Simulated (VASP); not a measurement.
# InSb (F-43m) in VASP: settings compared

Aim: see how the results for InSb move with the level of theory and the settings. Levels: LDA, PBEsol, PBE. Tasks: single point.

All numbers are computed with VASP 6.6.1; they aren't measurements. Logs are shortened: lines on timing, memory, paths and dates and some standing lists are left out, and cuts for length are marked.

**1. The cell of the first run**

It takes space group F-43m (No. 216, cubic). The conventional cell has a = 6.454 Å, b = 6.454 Å, c = 6.454 Å, α = 90.00°, β = 90.00°, γ = 90.00°. In (site symmetry -43m) has 4 Sb at 2.79 Å within 3.7 Å. Sb (site symmetry -43m) has 4 In at 2.79 Å within 3.7 Å.

**2. Single point, LDA**

Contents of INCAR:

```
SYSTEM = InSb
ALGO = Normal
EDIFF = 1E-7
ENCUT = 520
ISIF = 2
ISMEAR = -1
LASPH = .TRUE.
LCHARG = .TRUE.
LELF = .TRUE.
LREAL = .FALSE.
LVHAR = .TRUE.
LWAVE = .FALSE.
NBANDS = 16
NELM = 60
PREC = Accurate
SIGMA = 0.02
```

Contents of KPOINTS:

```
k-points
0
G
  6 6 6
  0 0 0
```

Contents of POSCAR:

```
InSb
1.0
    0.0000000000      3.2269460282      3.2269460282
    3.2269460282      0.0000000000      3.2269460282
    3.2269460282      3.2269460282      0.0000000000
In Sb
1 1
Direct
    0.0000000000      0.0000000000      0.0000000000
    0.2500000000      0.2500000000      0.2500000000
```

Potentials or basis: VASP PAW LDA potentials, release 64 (In_d, Sb).

Command:

```
> cat potpaw_LDA.64/In_d/POTCAR potpaw_LDA.64/Sb/POTCAR > POTCAR
> mpirun -np 1 vasp_std > vasp.out
```

OUTCAR:

```text
SYSTEM = InSb
   EDIFF = 1E-7
   ENCUT = 520
   ISIF = 2
   ISMEAR = -1
   LASPH = .TRUE.
   LREAL = .FALSE.
   NELM = 60
   PREC = Accurate

 ion  position               nearest neighbor table
   1  0.000  0.000  0.000-   2 2.79   2 2.79   2 2.79   2 2.79
   2  0.250  0.250  0.250-   1 2.79   1 2.79   1 2.79   1 2.79

  LATTYP: Found a face centered cubic cell.
 ALAT       =     6.4538920564

  Lattice vectors:

 A1 = (   0.0000000000,   3.2269460282,   3.2269460282)
 A2 = (   3.2269460282,   0.0000000000,   3.2269460282)
 A3 = (   3.2269460282,   3.2269460282,   0.0000000000)

Analysis of symmetry for initial positions (statically):
=====================================================================
 Subroutine PRICEL returns:
 Original cell was already a primitive cell.

 Routine SETGRP: Setting up the symmetry group for a
 face centered cubic supercell.

 Subroutine GETGRP returns: Found 24 space group operations
 (whereof 24 operations were pure point group operations)
 out of a pool of 48 trial point group operations.

The static configuration has the point symmetry T_d .

Analysis of symmetry for dynamics (positions and initial velocities):
=====================================================================
 Subroutine PRICEL returns:
 Original cell was already a primitive cell.

 Routine SETGRP: Setting up the symmetry group for a
 face centered cubic supercell.

 Subroutine GETGRP returns: Found 24 space group operations
 (whereof 24 operations were pure point group operations)
 out of a pool of 48 trial point group operations.

The dynamic configuration has the point symmetry T_d .

 Subroutine INISYM returns: Found 24 space group operations
 (whereof 24 operations are pure point group operations),
 and found     1 'primitive' translations

----------------------------------------------------------------------------------------

                                     Primitive cell

  volume of cell :      67.2055

  direct lattice vectors                    reciprocal lattice vectors
     0.000000000  3.226946028  3.226946028    -0.154945263  0.154945263  0.154945263
     3.226946028  0.000000000  3.226946028     0.154945263 -0.154945263  0.154945263
     3.226946028  3.226946028  0.000000000     0.154945263  0.154945263 -0.154945263

  length of vectors
     4.563590838  4.563590838  4.563590838     0.268373067  0.268373067  0.268373067

  position of ions in fractional coordinates (direct lattice)
     0.000000000  0.000000000  0.000000000
     0.250000000  0.250000000  0.250000000

  ion indices of the primitive-cell ions
   primitive index   ion index
                 1           1
[... 66 lines left out ...]
   EDIFFG = 0.1E-05   stopping-criterion for IOM
   NSW    =      0    number of steps for IOM
   IBRION =     -1    ionic relax: 0-MD 1-quasi-New 2-CG
   NFREE  =      0    steps in history (QN), initial steepest desc. (CG)
   ISIF   =      2    stress and relaxation
   ISYM   =      2    0-nonsym 1-usesym 2-fastsym
   POTIM  = 0.5000    time-step for ionic-motion
   TEBEG  =    0.0;   TEEND  =   0.0 temperature during run
   PSTRESS=    0.0 pullay stress
   NELECT =      18.0000    total number of electrons
   NUPDOWN=      -1.0000    fix difference up-down
   EMIN   =  10.00;   EMAX   =-10.00  energy-range for DOS
   EFERMI =   0.00;   METHOD = LEGACY
   ISMEAR =    -1;   SIGMA  =   0.02  broadening in eV -4-tet -1-fermi 0-gaus
   EFERMI_NEDOS =   21; number of points for ismear=-14 and -15
   IALGO  =     38    algorithm
   IMIX   =      4    mixing-type and parameters
     AMIX     =   0.40;   BMIX     =  1.00
     AMIX_MAG =   1.60;   BMIX_MAG =  1.00
  volume/ion in A,a.u.               =      33.60       226.76
  Fermi-wavevector in a.u.,A,eV,Ry     =   1.055271  1.994173 15.151403  1.113597
  Thomas-Fermi vector in A             =   2.190463
   LORBIT       =      0    0 simple, 1 ext, 2 COOP (PROOUT), +10 PAW based schemes
   GGA     = CA    functional components
   LHFCALC =     F    Hartree Fock is set to
   AEXX    =    0.0000 exact exchange contribution
   IVDW    =     0    specifies the selected vdW correction
   LEPSILON=     F    determine dielectric tensor
   LRPA    =     F    only Hartree local field effects (RPA)
 non-spin polarized calculation
  energy-cutoff  :      520.00
  volume of cell :       67.21
 maximum number of plane-waves:      1821
 NGX is ok and might be reduce to    36

 number of electron      17.9999995 magnetization

 Free energy of the ion-electron system (eV)
  ---------------------------------------------------
  ext. energy  EPLUGINS =         0.00000000
  ---------------------------------------------------
  free energy    TOTEN  =        -8.19213304 eV

  energy without entropy =       -8.19177942  energy(sigma->0) =       -8.19195623

 E-fermi :   5.0364     XC(G=0):  -9.0386

 val. band max:        5.0225408292   @ k =   0.0000   0.0000   0.0000
 cond. band min:       5.4593807906   @ k =   0.5000   0.0000   0.0000
 fundamental gap:      0.4368399614
 Fermi energy:         5.0364036979

 k-point     1 :       0.0000    0.0000    0.0000
  band No.  band energies     occupation
      1      -9.5690      2.00000
      2      -9.5690      2.00000
      3      -9.5690      2.00000
      4      -9.4787      2.00000
      5      -9.4787      2.00000
      6      -5.8253      2.00000
[... 281 lines left out ...]
      3      -9.5245      2.00000
      4      -9.4924      2.00000
      5      -9.4741      2.00000
      6      -3.7688      2.00000
[... 8 lines left out ...]
     15      14.7145      0.00000
     16      15.4345      0.00000

------------------------ aborting loop because EDIFF is reached ----------------------------------------

  FORCE on cell =-STRESS in cart. coord.  units (eV):
  Direction    XX          YY          ZZ          XY          YZ          ZX
  --------------------------------------------------------------------------------------
  -------------------------------------------------------------------------------------
  Total        0.0312594      0.0312594      0.0312594      0.0000000      0.0000000      0.0000000
  in kB        0.7452235      0.7452235      0.7452235      0.0000000      0.0000000      0.0000000
  external PRESSURE =       0.7452235 kB  Pullay stress =       0.0000000 kB

 VOLUME and BASIS-vectors are now :
 -----------------------------------------------------------------------------
  energy-cutoff  :      520.00
  volume of cell :       67.21
      direct lattice vectors                 reciprocal lattice vectors
     0.000000000  3.226946028  3.226946028    -0.154945263  0.154945263  0.154945263
     3.226946028  0.000000000  3.226946028     0.154945263 -0.154945263  0.154945263
     3.226946028  3.226946028  0.000000000     0.154945263  0.154945263 -0.154945263

 POSITION                                       TOTAL-FORCE (eV/Angst)
 -----------------------------------------------------------------------------------
      0.00000      0.00000      0.00000        -0.000000      0.000000      0.000000
      1.61347      1.61347      1.61347         0.000000     -0.000000     -0.000000
 -----------------------------------------------------------------------------------
    total drift:                               -0.000000     -0.000000     -0.000000

  FREE ENERGIE OF THE ION-ELECTRON SYSTEM (eV)
  ---------------------------------------------------
  free  energy   TOTEN  =        -8.1921330441 eV

  energy  without entropy=       -8.1917794239  energy(sigma->0) =       -8.19195623
```

OSZICAR:

```text
N       E                     dE             d eps       ncg     rms          rms(c)
DAV:   1     0.113765059433E+03    0.11377E+03   -0.77940E+03   512   0.111E+03
DAV:   2    -0.640190494310E+00   -0.11441E+03   -0.11028E+03   576   0.283E+02
DAV:   3    -0.814255473907E+01   -0.75024E+01   -0.74748E+01   664   0.759E+01
DAV:   4    -0.834285869779E+01   -0.20030E+00   -0.20028E+00   616   0.140E+01
DAV:   5    -0.835639935443E+01   -0.13541E-01   -0.13541E-01   824   0.314E+00    0.441E+00
DAV:   6    -0.822574364426E+01    0.13066E+00   -0.15490E-01   720   0.618E+00    0.250E+00
DAV:   7    -0.819375511391E+01    0.31989E-01   -0.70353E-02   712   0.244E+00    0.544E-01
DAV:   8    -0.819205241984E+01    0.17027E-02   -0.72896E-03   696   0.994E-01    0.325E-01
DAV:   9    -0.819214963071E+01   -0.97211E-04   -0.70968E-04   624   0.230E-01    0.920E-02
DAV:  10    -0.819212962253E+01    0.20008E-04   -0.46296E-05   624   0.480E-02    0.368E-02
DAV:  11    -0.819213322477E+01   -0.36022E-05   -0.10670E-05   632   0.426E-02    0.265E-02
DAV:  12    -0.819213303750E+01    0.18727E-06   -0.88169E-07   656   0.955E-03    0.632E-03
DAV:  13    -0.819213304411E+01   -0.66043E-08   -0.14167E-07   640   0.356E-03
   1 F= -.81921330E+01 E0= -.81919562E+01  d E =-.353620E-03
```

Wall time 8.8 s (1 thread of Intel Xeon 6975P-C (Granite Rapids), shared host); peak memory 0.17 GiB.

What came out:

```yaml
Free_energy: -8.1921 eV
Pressure: 0.1 GPa
Band_gap_on_the_k_mesh: zero (filled and empty bands touch)
```

Levels at points of the mesh, in eV from the Fermi level:
| k point | band 6 | band 7 | band 8 | band 9 | band 10 | band 11 | band 12 | band 13 |
| --- | --- | --- | --- | --- | --- | --- | --- | --- |
| (0.00, 0.00, 0.00) | -10.86 | -0.32 | -0.01 | -0.01 | -0.01 | 2.89 | 2.89 | 2.89 |
| (0.50, 0.00, 0.00) | -9.46 | -5.75 | -1.05 | -1.05 | 0.42 | 3.75 | 3.75 | 5.91 |
| (0.50, 0.50, 0.00) | -8.83 | -6.05 | -2.33 | -2.33 | 1.21 | 1.23 | 8.09 | 8.09 |

Caveat: semilocal functionals underestimate gaps, and a narrow one can read as zero; spin-orbit coupling is left out, which moves the levels of the heavy elements.

**3. Single point, LDA**

This run uses another cell than the first one, of 35.27 Å³/atom.

Contents of INCAR:

```
SYSTEM = InSb
  PREC = Accurate
  ENCUT = 520
  EDIFF = 1E-7
  ISMEAR = -1
  SIGMA = 0.02
  LREAL = .FALSE.
  LASPH = .TRUE.
  NELM = 100
  ALGO = Normal
  ISIF = 2
  LWAVE = .FALSE.
  LCHARG = .TRUE.
  LELF = .TRUE.
  LVHAR = .TRUE.
  NBANDS = 16
```

Contents of KPOINTS:

```
Automatic mesh
0
G
  6 6 6
  0 0 0
```

Contents of POSCAR:

```
InSb
1.0
    0.0000000000      3.2795130081      3.2795130081
    3.2795130081      0.0000000000      3.2795130081
    3.2795130081      3.2795130081      0.0000000000
In Sb
1 1
Direct
    0.0000000000      0.0000000000      0.0000000000
    0.2500000000      0.2500000000      0.2500000000
```

Potentials or basis: VASP PAW LDA potentials, release 64 (In_d, Sb).

Command:

```
> cat potpaw_LDA.64/In_d/POTCAR potpaw_LDA.64/Sb/POTCAR > POTCAR
> mpirun -np 1 vasp_std > vasp.out
```

Wall time 9.4 s (1 thread of Intel Xeon 6975P-C (Granite Rapids), shared host); peak memory 0.17 GiB.

The run converged. Its results:

- Free energy: -8.1722 eV
- Pressure: -2.0 GPa
- Band gap on the k mesh: zero (filled and empty bands touch)

Levels at points of the mesh, in eV from the Fermi level:
```csv
k point,band 5,band 6,band 7,band 8,band 9,band 10,band 11,band 12,band 13,band 14
"(0.00, 0.00, 0.00)",-14.43,-10.56,-0.59,-0.01,-0.01,-0.01,2.89,2.89,2.89,5.48
"(0.50, 0.00, 0.00)",-14.42,-9.28,-5.53,-0.97,-0.97,0.34,3.74,3.74,5.93,7.89
"(0.50, 0.50, 0.00)",-14.42,-8.71,-5.84,-2.17,-2.17,1.25,1.29,7.81,7.81,8.39
```

Caveat: semilocal functionals underestimate gaps, and a narrow one can read as zero; spin-orbit coupling is left out, which moves the levels of the heavy elements.

**4. Single point, PBEsol**

This run uses another cell than the first one, of 34.69 Å³/atom.

Contents of INCAR:

```
SYSTEM = InSb
PREC = Accurate
ENCUT = 520
EDIFF = 1E-7
ISMEAR = -1
SIGMA = 0.02
LREAL = .FALSE.
LASPH = .TRUE.
NELM = 80
ALGO = Normal
ISIF = 2
LWAVE = .FALSE.
LCHARG = .FALSE.
GGA = PS
NBANDS = 16
```

Contents of KPOINTS:

```
regular mesh
0
G
  6 6 6
  0 0 0
```

Contents of POSCAR:

```
InSb
1.0
    0.0000000000      3.2612670233      3.2612670233
    3.2612670233      0.0000000000      3.2612670233
    3.2612670233      3.2612670233      0.0000000000
In Sb
1 1
Direct
    0.0000000000      0.0000000000      0.0000000000
    0.2500000000      0.2500000000      0.2500000000
```

Potentials or basis: VASP PAW PBE potentials, release 64 (In_d, Sb).

Command:

```
> cat potpaw_PBE.64/In_d/POTCAR potpaw_PBE.64/Sb/POTCAR > POTCAR
> mpirun -np 1 vasp_std > vasp.out
```

It took 9.9 s on 1 thread of Intel Xeon 6975P-C (Granite Rapids), shared host; peak memory 0.2 GiB.

Results (log left out):

| Quantity | Value |
| --- | --- |
| Free energy | -7.6775 eV |
| Pressure | 0.0 GPa |
| Band gap on the k mesh | zero (filled and empty bands touch) |

Levels at points of the mesh, in eV from the Fermi level:
```tsv
k point	band 7	band 8	band 9	band 10	band 11	band 12
(0.00, 0.00, 0.00)	-0.39	-0.01	-0.01	-0.01	2.91	2.91
(0.50, 0.00, 0.00)	-5.58	-1.00	-1.00	0.42	3.75	3.75
(0.50, 0.50, 0.00)	-5.88	-2.23	-2.23	1.26	1.27	7.99
```

Caveat: semilocal functionals underestimate gaps, and a narrow one can read as zero; the PAW data sets were made with another functional, which shifts forces and pressure a little; spin-orbit coupling is left out, which moves the levels of the heavy elements.

**5. Single point, PBE**

This run uses another cell than the first one, of 36.55 Å³/atom.

Contents of INCAR:

```
SYSTEM = InSb
PREC = Accurate ; ENCUT = 520
EDIFF = 1E-6 ; ISMEAR = -1
SIGMA = 0.02 ; LREAL = .FALSE.
LASPH = .TRUE. ; NELM = 100
ALGO = Normal ; ISIF = 2
LWAVE = .FALSE. ; LCHARG = .FALSE.
GGA = PE ; NBANDS = 16
```

Contents of KPOINTS:

```
Automatic mesh
0
G
  6 6 6
  0 0 0
```

Contents of POSCAR:

```
InSb
1.0
    0.0000000000      3.3187602246      3.3187602246
    3.3187602246      0.0000000000      3.3187602246
    3.3187602246      3.3187602246      0.0000000000
In Sb
1 1
Direct
    0.0000000000      0.0000000000      0.0000000000
    0.2500000000      0.2500000000      0.2500000000
```

Command:

```
> cat potpaw_PBE.64/In_d/POTCAR potpaw_PBE.64/Sb/POTCAR > POTCAR
> mpirun -np 1 vasp_std > vasp.out
```

Wall time 9.9 s (1 thread of Intel Xeon 6975P-C (Granite Rapids), shared host); peak memory 0.2 GiB.

Results (log left out):

```yaml
Free_energy: -6.9325 eV
Pressure: 0.0 GPa
Band_gap_on_the_k_mesh: zero (filled and empty bands touch)
```

Levels at points of the mesh, in eV from the Fermi level:
| k point | band 5 | band 6 | band 7 | band 8 | band 9 | band 10 | band 11 | band 12 | band 13 | band 14 |
| --- | --- | --- | --- | --- | --- | --- | --- | --- | --- | --- |
| (0.00, 0.00, 0.00) | -14.42 | -10.29 | -0.61 | -0.01 | -0.01 | -0.01 | 2.95 | 2.95 | 2.95 | 5.65 |
| (0.50, 0.00, 0.00) | -14.42 | -9.10 | -5.32 | -0.92 | -0.92 | 0.40 | 3.78 | 3.78 | 6.10 | 7.86 |
| (0.50, 0.50, 0.00) | -14.41 | -8.58 | -5.64 | -2.05 | -2.05 | 1.34 | 1.45 | 7.71 | 7.71 | 8.33 |

Caveat: semilocal functionals underestimate gaps, and a narrow one can read as zero; spin-orbit coupling is left out, which moves the levels of the heavy elements.

**6. The runs side by side**

```tsv
level	potentials or basis	cell	gap on the mesh (eV)	pressure (GPa)
LDA	VASP PAW LDA potentials, release 64 (In_d, Sb)	a = 4.564 Å, angles 60.0°, 2 atoms	none	0.1
LDA	VASP PAW LDA potentials, release 64 (In_d, Sb)	a = 4.638 Å, angles 60.0°, 2 atoms	none	-2.0
PBEsol	VASP PAW PBE potentials, release 64 (In_d, Sb)	a = 4.612 Å, angles 60.0°, 2 atoms	none	0.0
PBE	VASP PAW PBE potentials, release 64 (In_d, Sb)	a = 4.693 Å, angles 60.0°, 2 atoms	none	0.0
```

Alike in all rows: task single point; no spin polarisation; k mesh 6 × 6 × 6; cutoff (eV) 520; smearing fermi-dirac 0.02 eV.

Caveats: semilocal functionals underestimate gaps, and a narrow one can read as zero; spin-orbit coupling is left out, which moves the levels of the heavy elements; the PAW data sets were made with another functional, which shifts forces and pressure a little (at least some runs).

Total energies depend on the potentials used, so only differences within one code and one set of settings carry meaning.

The gap in the log of VASP goes by the Fermi energy; the results here count the filled bands.